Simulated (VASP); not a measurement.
## Mg3TiN3: single point with PBE

Mg3TiN3:

```
Mg Ti N
1.0
     5.39199    0.00000    0.00000
    -2.69599    4.66960    0.00000
     0.00000    0.00000    3.89761
Mg Ti N
3 1 3
Direct
  0.50000 0.00000 0.50000
  0.00000 0.50000 0.50000
  0.50000 0.50000 0.50000
  0.00000 0.00000 0.00000
  0.50000 0.00000 0.00000
  0.00000 0.50000 0.00000
  0.50000 0.50000 0.00000
```

The cell was generated, and may not be a known phase.

```yaml
Program: VASP 6.6.1
Task: single point
Functional: PBE
Potentials_or_basis: VASP PAW PBE potentials, release 64 (Mg, Ti_sv, N)
Cutoff: 600 eV
k_mesh: 3 × 3 × 2
Occupations: gaussian, width 0.15 eV
Spin: collinear spin
Starting_moments: "[0.0, 0.0, 0.0, 1.0, 0.0, 0.0, 0.0] μB"
Dipole_correction: no
Further_INCAR_settings: ALGO = Normal; EDIFF = 1e-06; NBANDS = 30
```

- Pressure: 0.0 GPa
- Net moment: 0.01 μB per cell
- Valence electrons inside the program's atomic spheres: Mg 0.48; Ti 9.87; N 3.52

Levels at points of the mesh, in eV from the Fermi level:
Spin up:
```
           k point  band 12  band 13  band 14  band 15  band 16  band 17  band 18  band 19  band 20  band 21
(0.00, 0.00, 0.00)    -3.28    -2.18    -2.18    -0.09     0.26     0.26     0.39     0.39     0.42     0.77
(0.00, 0.00, 0.50)    -3.20    -3.20    -0.99    -0.99    -0.09     0.28     0.52     0.52     0.56     0.77
```
Spin down:
```tsv
k point	band 12	band 13	band 14	band 15	band 16	band 17	band 18	band 19	band 20	band 21
(0.00, 0.00, 0.00)	-3.28	-2.18	-2.18	-0.09	0.27	0.27	0.39	0.39	0.43	0.77
(0.00, 0.00, 0.50)	-3.20	-3.20	-0.99	-0.99	-0.09	0.28	0.52	0.52	0.56	0.77
```

Run time: 88 s on 1 thread of Intel(R) Xeon(R) Processor (Emerald Rapids), on a shared host, peak memory 0.33 GiB.

Caveat: the k points lie up to 0.81 Å⁻¹ apart, too coarse for converged energies, forces and pressures.
